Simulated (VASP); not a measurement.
Set up this calculation in VASP 6.6.1, as the native input.

```yaml
Task: single point
Functional: PBEsol
Potentials_or_basis: VASP PAW PBE potentials, release 64 (Ag)
Cutoff: 520 eV
k_mesh: 26 × 26 × 26
Occupations: gaussian, width 0.15 eV
Spin: no spin polarisation
Dipole_correction: no
Further_INCAR_settings: ALGO = Fast; EDIFF = 1e-06; NBANDS = 12
```

The structure of Ag lies in POSCAR:

```
Ag
1.0
   -1.6528712605      1.6528712605      1.6125573273
    1.6528712605     -1.6528712605      1.6125573273
    1.6528712605      1.6528712605     -1.6125573273
Ag
1
Direct
    0.0000000000      0.0000000000      0.0000000000
```

This cell differs from its parent crystal: strain +0.025 along x and y, +0.000 along z.

One way to write it, as run:

INCAR

```
SYSTEM = Ag
PREC = Accurate
ENCUT = 520
EDIFF = 1E-6
ISMEAR = 0
SIGMA = 0.15
LREAL = .False.
LASPH = .True.
NELM = 60
ALGO = Fast
ISIF = 2
LWAVE = .False.
LCHARG = .True.
GGA = PS
LELF = .True.
LVHAR = .True.
NBANDS = 12
```

KPOINTS

```
Automatic mesh
0
Gamma
  26 26 26
  0 0 0
```

Potentials or basis: VASP PAW PBE potentials, release 64 (Ag).

Launch:

```sh
$ cat potpaw_PBE.64/Ag/POTCAR > POTCAR
$ mpirun -np 1 vasp_std > vasp.out
```

It gave:

* Pressure: -5.0 GPa
* Band gap on the k mesh: zero (an odd number of electrons rules out a gap without spin polarisation)

Caveat: the cell differs from its parent crystal (strain +0.025 along x and y, +0.000 along z); the cell stands under tension; the PAW data sets were made with another functional, which shifts forces and pressure a little.

Run time: 71 s on 1 thread of Intel(R) Xeon(R) 6975P-C (Granite Rapids), with other jobs on the host, peak memory 0.37 GiB.
